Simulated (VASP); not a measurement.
Here is a VASP 6.6.1 calculation.

Contents of POSCAR:

```
GaCuSe2
1.0
    3.9307082772      0.0000000000      0.0000000000
    0.0000000000      3.9307082772      0.0000000000
    0.0000000000      0.0000000000      5.6421460618
Cu Se Ga
1 2 1
Direct
    0.0000000000      0.0000000000      0.0000000000
    0.0000000000      0.5000000000      0.2427767847
    0.5000000000      0.0000000000      0.7572232153
    0.5000000000      0.5000000000      0.5000000000
```

Contents of INCAR.step1:

```
PREC = Accurate
ENCUT = 660
ISMEAR = -1
SIGMA = 0.02
LREAL = False
LASPH = True
NELM = 120
NBANDS = 26
GGA = PE
ALGO = Normal
EDIFF = 1E-5
LWAVE = True
LCHARG = False
GGA_COMPAT = False
```

INCAR.step2

```
PREC = Accurate
ENCUT = 660
EDIFF = 1E-6
ISMEAR = -1
SIGMA = 0.02
LREAL = False
LASPH = True
NELM = 120
ALGO = Normal
ISIF = 2
LWAVE = False
LCHARG = False
METAGGA = R2SCAN
LMIXTAU = True
NBANDS = 26
ISTART = 1
GGA_COMPAT = False
```

Contents of KPOINTS:

```
Automatic mesh
0
Gamma
  6 6 4
```

Potentials or basis: VASP PAW PBE potentials, release 64 (Cu, Se, Ga_d).

Run with:

```bash
$ cat potpaw_PBE.64/Cu/POTCAR potpaw_PBE.64/Se/POTCAR potpaw_PBE.64/Ga_d/POTCAR > POTCAR
$ cp INCAR.step1 INCAR
$ mpirun -np 1 vasp_std > vasp.out
$ cp INCAR.step2 INCAR
$ mpirun -np 1 vasp_std > vasp.out
```

(1) What does it give for the pressure?

(2) Estimate the band gap on the k mesh.

Results:

(1) 0.0 GPa.

(2) 0.22 eV.

Caveat: semilocal functionals underestimate gaps, and a narrow one can read as zero; the PAW data sets were made with another functional, which shifts forces and pressure a little.

Run time: the r2SCAN single point behind this (4 atoms in its input) took 6.6 min on one MPI rank of Intel Xeon 8259CL. The host was shared with other jobs, which can slow a run.
